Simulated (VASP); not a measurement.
Wanted: the native input for a VASP 6.6.1 run.

| Property | Result |
| --- | --- |
| Task | single point |
| Functional | PBE |
| Potentials or basis | VASP PAW PBE potentials, release 64 (Ga_d, Cl) |
| Cutoff | 500 eV |
| k mesh | 6 × 6 × 6 |
| Occupations | gaussian, width 0.1 eV |
| Spin | no spin polarisation |
| Dipole correction | no |
| Further INCAR settings | ALGO = Normal; EDIFF = 1e-06; NBANDS = 58 |

The structure of Ga2Cl3 lies in POSCAR:

```
Ga2Cl3
1.0
    6.6435919331      0.0000000000      0.0000000000
    0.0000000000      6.6435919331      0.0000000000
    0.0000000000      0.0000000000      6.6435919331
Ga Cl
4 6
Direct
    0.2500000000      0.2500000000      0.2500000000
    0.2500000000      0.7500000000      0.7500000000
    0.7500000000      0.7500000000      0.2500000000
    0.7500000000      0.2500000000      0.7500000000
    0.0000000000      0.5000000000      0.5000000000
    0.0000000000      0.5000000000      0.0000000000
    0.5000000000      0.0000000000      0.5000000000
    0.0000000000      0.0000000000      0.5000000000
    0.5000000000      0.0000000000      0.0000000000
    0.5000000000      0.5000000000      0.0000000000
```

The input as run:

INCAR

```
SYSTEM = Ga2Cl3
PREC     = Accurate       ! precision mode
ENCUT    = 500            ! plane-wave cutoff, eV
EDIFF    = 1E-6           ! SCF threshold, eV
ISMEAR   = 0              ! smearing method
SIGMA    = 0.1            ! smearing width, eV
LREAL    = .FALSE.        ! projectors in reciprocal space
LASPH    = .TRUE.         ! aspherical terms in the spheres
NELM     = 120            ! most SCF steps
ALGO     = Normal         ! electronic algorithm
ISIF     = 2              ! what is computed and relaxed
LWAVE    = .FALSE.        ! write WAVECAR
LCHARG   = .FALSE.        ! write CHGCAR
GGA      = PE             ! functional
NBANDS   = 58             ! bands
GGA_COMPAT= .FALSE.
```

KPOINTS

```
Automatic mesh
0
G
  6 6 6
  0 0 0
```

Potentials or basis: VASP PAW PBE potentials, release 64 (Ga_d, Cl).

Run with:

```bash
$ cat potpaw_PBE.64/Ga_d/POTCAR potpaw_PBE.64/Cl/POTCAR > POTCAR
$ mpirun -np 1 vasp_std > vasp.out
```

It gave:

The pressure is -0.1 GPa. The band gap on the k mesh is zero (bands 47 and 48 overlap by 0.41 eV).

It took 9.5 min on 1 thread of Intel Xeon 8259CL (shared host), peak memory 0.46 GiB.
